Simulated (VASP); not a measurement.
Write the native input for VASP 6.6.1 that does the following.

- Task: single point
- Functional: r2SCAN
- Potentials or basis: VASP PAW PBE potentials, release 64 (W_sv)
- Cutoff: 550 eV
- k mesh: 26 × 26 × 26
- Occupations: gaussian, width 0.15 eV
- Spin: no spin polarisation
- Dipole correction: no
- Further INCAR settings: ALGO = Normal; EDIFF = 1e-06; NBANDS = 13

The system is W.

```
W
1.0
     0.00000    2.00858    1.97845
     2.00858    0.00000    1.97845
     2.00858    2.00858    0.00000
W
1
Direct
  0.00000 0.00000 0.00000
```

This cell differs from its parent crystal: strain +0.000 along x and y, -0.015 along z.

The input as run:

POSCAR

```
W
1.0
    0.0000000000      2.0085763245      1.9784476796
    2.0085763245      0.0000000000      1.9784476796
    2.0085763245      2.0085763245      0.0000000000
W
1
Direct
    0.0000000000      0.0000000000      0.0000000000
```

INCAR.step1

```
ALGO = Normal
EDIFF = 1E-5
ENCUT = 550
GGA = PE
GGA_COMPAT = False
ISMEAR = 0
LASPH = True
LCHARG = False
LREAL = False
LWAVE = True
NBANDS = 13
NELM = 120
PREC = Accurate
SIGMA = 0.15
```

INCAR.step2

```
ALGO = Normal
EDIFF = 1E-6
ENCUT = 550
GGA_COMPAT = False
ISIF = 2
ISMEAR = 0
ISTART = 1
LASPH = True
LCHARG = False
LMIXTAU = True
LREAL = False
LWAVE = False
METAGGA = R2SCAN
NBANDS = 13
NELM = 120
PREC = Accurate
SIGMA = 0.15
```

KPOINTS

```
k-points
0
Gamma
  26 26 26
```

Potentials or basis: VASP PAW PBE potentials, release 64 (W_sv).

Launch:

```console
$ cat potpaw_PBE.64/W_sv/POTCAR > POTCAR
$ cp INCAR.step1 INCAR
$ mpirun -np 1 vasp_std > vasp.out
$ cp INCAR.step2 INCAR
$ mpirun -np 1 vasp_std > vasp.out
```

Results of the run:

- Pressure: 5.8 GPa
- Band gap on the k mesh: zero (bands 7 and 8 overlap by 3.96 eV)

Caveat: the cell differs from its parent crystal (strain +0.000 along x and y, -0.015 along z); the stress differs along the axes, from 1 to 8 GPa; the PAW data sets were made with another functional, which shifts forces and pressure a little; spin-orbit coupling is left out, which moves the levels of the heavy elements.

Run time: 11 min on 1 thread of Oxide Virtual Turin-like Processor, on a shared host, peak memory 0.35 GiB.
